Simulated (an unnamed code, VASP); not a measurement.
## Co: VASP beside the unnamed code

Contents of INCAR:

```
SYSTEM = Co
PREC     = Accurate       ! precision mode
ENCUT    = 690            ! plane-wave cutoff, eV
EDIFF    = 1E-7           ! SCF threshold, eV
ISMEAR   = 0              ! smearing method
SIGMA    = 0.1            ! smearing width, eV
LREAL    = .FALSE.        ! projectors in reciprocal space
LASPH    = .TRUE.         ! aspherical terms in the spheres
NELM     = 120            ! most SCF steps
ALGO     = Normal         ! electronic algorithm
ISIF     = 3              ! what is computed and relaxed
LWAVE    = .FALSE.        ! write WAVECAR
LCHARG   = .FALSE.        ! write CHGCAR
GGA      = PS             ! functional
IBRION   = 2              ! ionic algorithm
NSW      = 90             ! ionic steps
EDIFFG   = -0.04          ! ionic threshold
GGA_COMPAT= .FALSE.      
NELMIN   = 4
```

The input KPOINTS:

```
regular mesh
0
G
  6 6 6
  0 0 0
```

Contents of POSCAR:

```
Co
1.0
    3.2321793139      0.0000000000      0.0000000000
   -1.6160896570      2.7991493955      0.0000000000
    0.0000000000      0.0000000000      3.6670156285
Co
3
Direct
    0.2254000000      0.0000000000      0.3333333333
    0.0000000000      0.2254000000      0.6666666667
    0.7746000000      0.7746000000      0.0000000000
```

Input for the unnamed code:

```yaml
crystal:
  lattice:
    - [3.2321793139, 0.0, 0.0]
    - [-1.616089657, 2.7991493955, 0.0]
    - [0.0, 0.0, 3.6670156285]
  atoms:
    - { symbol: Co, position: [0.2254, 0.0, 0.3333333333] }
    - { symbol: Co, position: [0.0, 0.2254, 0.6666666667] }
    - { symbol: Co, position: [0.7746, 0.7746, 0.0] }
basis:
  ecutwfc: 420
kpoints:
  mp_grid: { grid: [6, 6, 6] }
hamiltonian:
  xc: pbesol
scf:
  occupations: { method: gaussian, width: 0.1 }
  lower_state_search: "off"
output:
  forces: true
  stress: true
  eigenvalues: true
relax:
  adjacent_minimum: "off"
  f_tol: 0.04
  max_steps: 70
  cell: { stress_tol: 0.4 }
```

Alike in both runs: task relaxation of cell and atoms; functional PBEsol; k mesh 6 × 6 × 6; occupations gaussian, width 0.1 eV; no spin polarisation.

|  | VASP | unnamed code |
| --- | --- | --- |
| version | VASP 6.6.1 | unnamed code |
| potentials or method | VASP PAW PBE potentials, release 64 (Co_sv) | scalar-relativistic, plane waves, PAW |
| plane-wave cutoff (eV) | 690 | 420 |
| valence electrons in the cell | 51 | 51 |

VASP gave:

* gap on the k mesh at the Fermi level, each at its own relaxed structure (eV): none
* relaxed volume (Å³/atom): 10.04
* relaxed length of the cell vector where the two differ most in proportion (Å): 3.831

What did the unnamed code give for the same quantities?

gap on the k mesh at the Fermi level, each at its own relaxed structure (eV): none; relaxed volume (Å³/atom): 10.11; relaxed length of the cell vector where the two differ most in proportion (Å): 3.847.

VASP's potentials were made for PBE, not for PBEsol. A gap of «none» marks a metal or a gap that the smearing closes.

The k mesh is coarse, so the values compare programs but aren't converged.
